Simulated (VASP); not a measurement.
# WSe2 in VASP: a series of runs, part 2 of 2

VASP 6.6.1. The steps go on from the part before.

## 3. Single point, PBE

INCAR

```
ALGO = Normal ; DIPOL = 0.5 0.5 0.500
EDIFF = 1E-6 ; ENCUT = 400
GGA = PE ; GGA_COMPAT = False
IDIPOL = 3 ; ISIF = 2
ISMEAR = 0 ; LASPH = True
LCHARG = False ; LDIPOL = True
LREAL = False ; LWAVE = False
NBANDS = 20 ; NELM = 120
NELMDL = -8 ; PREC = Accurate
SIGMA = 0.1
```

KPOINTS

```
k-points
0
Gamma
  6 6 1
```

POSCAR

```
WSe2
1.0
    3.4618320000      0.0000000000      0.0000000000
   -1.7309160000      2.9980340000      0.0000000000
    0.0000000000      0.0000000000     18.0000000000
W Se
1 2
Direct
    0.3333333300      0.6666666700      0.5000000000
    0.6666666700      0.3333333300      0.5943344200
    0.6666666700      0.3333333300      0.4056655800
```

Potentials or basis: VASP PAW PBE potentials, release 64 (W_sv, Se).

Run with:

```
$ cat potpaw_PBE.64/W_sv/POTCAR potpaw_PBE.64/Se/POTCAR > POTCAR
$ mpirun -np 1 vasp_std > vasp.out
```

OUTCAR:

```text
EDIFF = 1E-6
   ENCUT = 400
   GGA = PE
   ISIF = 2
   ISMEAR = 0
   LASPH = True
   LREAL = False
   NELM = 120
   NELMDL = -8
   PREC = Accurate

 ion  position               nearest neighbor table
   1  0.333  0.667  0.500-   2 2.62   3 2.62   2 2.62   3 2.62   2 2.62   3 2.62
   2  0.667  0.333  0.594-   1 2.62   1 2.62   1 2.62
   3  0.667  0.333  0.406-   1 2.62   1 2.62   1 2.62

  LATTYP: Found a hexagonal cell.
 ALAT       =     3.4618320000
 C/A-ratio  =     5.1995590774

  Lattice vectors:

 A1 = (   3.4618320000,   0.0000000000,   0.0000000000)
 A2 = (  -1.7309160000,   2.9980340000,   0.0000000000)
 A3 = (   0.0000000000,   0.0000000000,  18.0000000000)

Analysis of symmetry for initial positions (statically):
=====================================================================
 Subroutine PRICEL returns:
 Original cell was already a primitive cell.

 Routine SETGRP: Setting up the symmetry group for a
 hexagonal supercell.

 Subroutine GETGRP returns: Found 12 space group operations
 (whereof 12 operations were pure point group operations)
 out of a pool of 24 trial point group operations.

The static configuration has the point symmetry D_3h.

Analysis of symmetry for dynamics (positions and initial velocities):
=====================================================================
 Subroutine PRICEL returns:
 Original cell was already a primitive cell.

 Routine SETGRP: Setting up the symmetry group for a
 hexagonal supercell.

 Subroutine GETGRP returns: Found 12 space group operations
 (whereof 12 operations were pure point group operations)
 out of a pool of 24 trial point group operations.

The dynamic configuration has the point symmetry D_3h.

 Subroutine INISYM returns: Found 12 space group operations
 (whereof 12 operations are pure point group operations),
 and found     1 'primitive' translations
[... 101 lines left out ...]
  Fermi-wavevector in a.u.,A,eV,Ry     =   0.848388  1.603220  9.792948  0.719761
  Thomas-Fermi vector in A             =   1.964043
   LORBIT       =      0    0 simple, 1 ext, 2 COOP (PROOUT), +10 PAW based schemes
   GGA     = PE    functional components
   LHFCALC =     F    Hartree Fock is set to
   AEXX    =    0.0000 exact exchange contribution
   IVDW    =     0    specifies the selected vdW correction
   LEPSILON=     F    determine dielectric tensor
   LRPA    =     F    only Hartree local field effects (RPA)
 non-spin polarized calculation
 Gauss-broadening in eV      SIGMA  =   0.10
  energy-cutoff  :      400.00
  volume of cell :      186.82
 maximum number of plane-waves:      3418
 NGX is ok and might be reduce to    24
   NGX = 11   NGY = 11   NGZ = 59

 dipolmoment           0.000000      0.000000      0.000000 electrons x Angstroem

 number of electron      25.9999990 magnetization

 dipolmoment           0.000000      0.000000     -0.000000 electrons x Angstroem

 Free energy of the ion-electron system (eV)
  ---------------------------------------------------
  ext. energy  EPLUGINS =         0.00000000
  ---------------------------------------------------
  free energy    TOTEN  =       -21.41425221 eV

  energy without entropy =      -21.41425221  energy(sigma->0) =      -21.41425221

 E-fermi :  -1.0340     XC(G=0):  -4.2846

 val. band max:       -1.5396751276   @ k =   0.3333   0.3333   0.0000
 cond. band min:      -0.3277352073   @ k =   0.3333   0.3333   0.0000
 fundamental gap:      1.2119399203
 Fermi energy:        -1.0339550431

 k-point     1 :       0.0000    0.0000    0.0000
  band No.  band energies     occupation
      1     -75.8358      2.00000
      2     -39.9579      2.00000
      3     -39.9395      2.00000
      4     -39.9395      2.00000
      5     -15.6617      2.00000
      6     -14.5963      2.00000
[... 150 lines left out ...]
     19       4.4659      0.00000
     20       6.9287      0.00000

------------------------ aborting loop because EDIFF is reached ----------------------------------------

 vacuum level on the upper side and lower side of the slab       (xc-potential included)        -0.090        -0.090

  FORCE on cell =-STRESS in cart. coord.  units (eV):
  Direction    XX          YY          ZZ          XY          YZ          ZX
  --------------------------------------------------------------------------------------
  -------------------------------------------------------------------------------------
  Total       -4.4082072     -4.4082059     -3.4319230      0.0000000      0.0000000     -0.0000000
  in kB      -37.8057223    -37.8057108    -29.4329014      0.0000000      0.0000000     -0.0000000
  external PRESSURE =     -35.0147781 kB  Pullay stress =       0.0000000 kB

 VOLUME and BASIS-vectors are now :
 -----------------------------------------------------------------------------
  energy-cutoff  :      400.00
  volume of cell :      186.82
      direct lattice vectors                 reciprocal lattice vectors
     3.461832000  0.000000000  0.000000000     0.288864393  0.166775961  0.000000000
    -1.730916000  2.998034000  0.000000000     0.000000000  0.333551921  0.000000000
     0.000000000  0.000000000 18.000000000     0.000000000  0.000000000  0.055555556

 POSITION                                       TOTAL-FORCE (eV/Angst)
 -----------------------------------------------------------------------------------
     -0.00000      1.99869      9.00000         0.000000     -0.000000      0.000000
      1.73092      0.99934     10.69802        -0.000000      0.000000     -1.004060
      1.73092      0.99934      7.30198        -0.000000      0.000000      1.004060
 -----------------------------------------------------------------------------------
    total drift:                                0.000009     -0.000010     -0.000000

  FREE ENERGIE OF THE ION-ELECTRON SYSTEM (eV)
  ---------------------------------------------------
  free  energy   TOTEN  =       -21.4142522145 eV

  energy  without entropy=      -21.4142522145  energy(sigma->0) =      -21.41425221

 vacuum level on the upper side and lower side of the slab         3.567         3.567
```

OSZICAR:

```text
N       E                     dE             d eps       ncg     rms          rms(c)
DAV:   1     0.150201854733E+03    0.15020E+03   -0.12130E+04   336   0.852E+02
DAV:   2    -0.980055059215E+01   -0.16000E+03   -0.15517E+03   352   0.214E+02
DAV:   3    -0.224624129417E+02   -0.12662E+02   -0.12551E+02   388   0.576E+01
[... 17 lines left out ...]
DAV:  21    -0.214142335574E+02   -0.15149E-04   -0.46003E-07   272   0.234E-03    0.780E-04
DAV:  22    -0.214142492517E+02   -0.15694E-04   -0.10965E-06   272   0.290E-03    0.405E-04
DAV:  23    -0.214142511085E+02   -0.18568E-05   -0.71836E-08   248   0.790E-04    0.504E-04
DAV:  24    -0.214142521570E+02   -0.10485E-05   -0.54867E-08   240   0.542E-04    0.744E-05
DAV:  25    -0.214142522145E+02   -0.57515E-07   -0.28510E-09   212   0.143E-04
   1 F= -.21414252E+02 E0= -.21414252E+02  d E =-.244879E-13
```

Wall time 30 s (1 thread of Intel Xeon (Emerald Rapids), shared host); peak memory 0.24 GiB.

What came out:

* Free energy: -21.4143 eV
* Largest force: 1.004 eV/Å
* Band gap on the k mesh: 1.21 eV

Forces on the atoms (eV/Å):
```
W    0.000  0.000  0.000
Se   0.000  0.000 -1.004
Se   0.000  0.000  1.004
```

Caveat: spin-orbit coupling is left out, which moves the levels of the heavy elements.

## 4. Single point, RPBE

This run uses another cell than the first one.

INCAR

```
SYSTEM = WSe2
ALGO = Normal
DIPOL = 0.5 0.5 0.294
EDIFF = 1E-6
ENCUT = 400
GGA = RP
GGA_COMPAT = .False.
IDIPOL = 3
ISIF = 2
ISMEAR = 0
LASPH = .True.
LCHARG = .True.
LDIPOL = .True.
LELF = .True.
LREAL = .False.
LVACPOTAV = .True.
LVHAR = .True.
LWAVE = .False.
NBANDS = 20
NELM = 120
NELMDL = -8
PREC = Accurate
SIGMA = 0.02
```

KPOINTS

```
k-points
0
Gamma
  12 12 1
  0 0 0
```

POSCAR

```
WSe2
1.0
    3.3473554495      0.0000000000      0.0000000000
   -1.6736777247      2.8988948548      0.0000000000
    0.0000000000      0.0000000000     30.5920782400
W Se
1 2
Direct
    0.3333333333      0.6666666667      0.2941938083
    0.6666666667      0.3333333333      0.3490910654
    0.6666666667      0.3333333333      0.2392965512
```

Run with:

```
$ cat potpaw_PBE.64/W_sv/POTCAR potpaw_PBE.64/Se/POTCAR > POTCAR
$ mpirun -np 1 vasp_std > vasp.out
```

Run time: 3 min. Hardware: 1 thread of Intel Xeon 8481C, shared host; peak memory 0.36 GiB.

It converged, with:

```
Free energy            : -20.4340 eV
Largest force          : 0.037 eV/Å
Band gap on the k mesh : 1.47 eV
```

Forces on the atoms (eV/Å):
```
W    0.000  0.000  0.000
Se   0.000  0.000  0.037
Se   0.000  0.000 -0.037
```

Levels at points of the mesh, in eV from the valence-band top:
| k point | band 9 | band 10 | band 11 | band 12 | band 13 | band 14 | band 15 | band 16 | band 17 | band 18 |
| --- | --- | --- | --- | --- | --- | --- | --- | --- | --- | --- |
| (0.00, 0.00, 0.00) | -2.35 | -2.08 | -1.27 | -1.27 | -0.27 | 2.81 | 2.81 | 2.98 | 2.98 | 4.08 |
| (0.50, 0.00, 0.00) | -4.10 | -2.96 | -2.09 | -1.01 | -0.96 | 2.26 | 2.64 | 3.65 | 4.25 | 4.32 |

Caveat: the PAW data sets were made with another functional, which shifts forces and pressure a little; spin-orbit coupling is left out, which moves the levels of the heavy elements.

## 5. Single point, PBE

This run uses another cell than the first one.

INCAR

```
SYSTEM = WSe2
PREC     = Accurate       ! precision mode
ENCUT    = 400            ! plane-wave cutoff, eV
EDIFF    = 1E-6           ! SCF threshold, eV
ISMEAR   = 0              ! smearing method
SIGMA    = 0.1            ! smearing width, eV
LREAL    = .FALSE.        ! projectors in reciprocal space
LASPH    = .TRUE.         ! aspherical terms in the spheres
NELM     = 120            ! most SCF steps
ALGO     = Normal         ! electronic algorithm
ISIF     = 2              ! what is computed and relaxed
LWAVE    = .FALSE.        ! write WAVECAR
LCHARG   = .FALSE.        ! write CHGCAR
LDIPOL   = .TRUE.       
IDIPOL   = 3            
DIPOL    = 0.5 0.5 0.294
GGA      = PE             ! functional
NBANDS   = 20             ! bands
GGA_COMPAT= .FALSE.      
NELMDL   = -8
```

KPOINTS

```
Automatic mesh
0
G
  6 6 1
  0 0 0
```

POSCAR

```
WSe2
1.0
    3.3201954196      0.0000000000      0.0000000000
   -1.6600977098      2.8753735789      0.0000000000
    0.0000000000      0.0000000000     30.5920782400
W Se
1 2
Direct
    0.3333333333      0.6666666667      0.2941938083
    0.6666666667      0.3333333333      0.3490646552
    0.6666666667      0.3333333333      0.2393229613
```

Run with:

```
$ cat potpaw_PBE.64/W_sv/POTCAR potpaw_PBE.64/Se/POTCAR > POTCAR
$ mpirun -np 1 vasp_std > vasp.out
```

It took 47 s on 1 thread of Intel Xeon 8481C, shared host; peak memory 0.33 GiB.

Results (log left out):

- Free energy: -21.6205 eV
- Largest force: 0.042 eV/Å
- Band gap on the k mesh: 1.55 eV

Forces in eV/Å, atoms in the order of the input:
```
W    0.000  0.000  0.000
Se   0.000  0.000  0.042
Se   0.000  0.000 -0.042
```

Levels at points of the mesh, in eV from the valence-band top:
| k point | band 10 | band 11 | band 12 | band 13 | band 14 | band 15 | band 16 | band 17 |
| --- | --- | --- | --- | --- | --- | --- | --- | --- |
| (0.00, 0.00, 0.00) | -2.15 | -1.23 | -1.23 | -0.32 | 2.90 | 2.90 | 3.07 | 3.07 |
| (0.50, 0.00, 0.00) | -2.96 | -2.12 | -0.98 | -0.95 | 2.35 | 2.71 | 3.67 | 4.34 |

Caveat: spin-orbit coupling is left out, which moves the levels of the heavy elements.

## 6. Summary

```csv
level,cell,k mesh,smearing,gap on the mesh (eV),largest force (eV/Å)
PBE,"a = 3.462, b = 3.462, c = 18.000 Å, angles 90.0, 90.0, 120.0°, 3 atoms, atomic positions A",6 × 6 × 1,gaussian 0.1 eV,1.21,1.00
RPBE,"a = 3.347, b = 3.347, c = 30.592 Å, angles 90.0, 90.0, 120.0°, 3 atoms, atomic positions B",12 × 12 × 1,gaussian 0.02 eV,1.47,0.04
PBE,"a = 3.320, b = 3.320, c = 30.592 Å, angles 90.0, 90.0, 120.0°, 3 atoms, atomic positions C",6 × 6 × 1,gaussian 0.1 eV,1.55,0.04
```

Alike in all rows: task single point; potentials or basis VASP PAW PBE potentials, release 64 (W_sv, Se); no spin polarisation; cutoff (eV) 400.

Caveats: spin-orbit coupling is left out, which moves the levels of the heavy elements; the PAW data sets were made with another functional, which shifts forces and pressure a little (at least some runs).

Absolute energies hang on the potentials; compare differences alone.
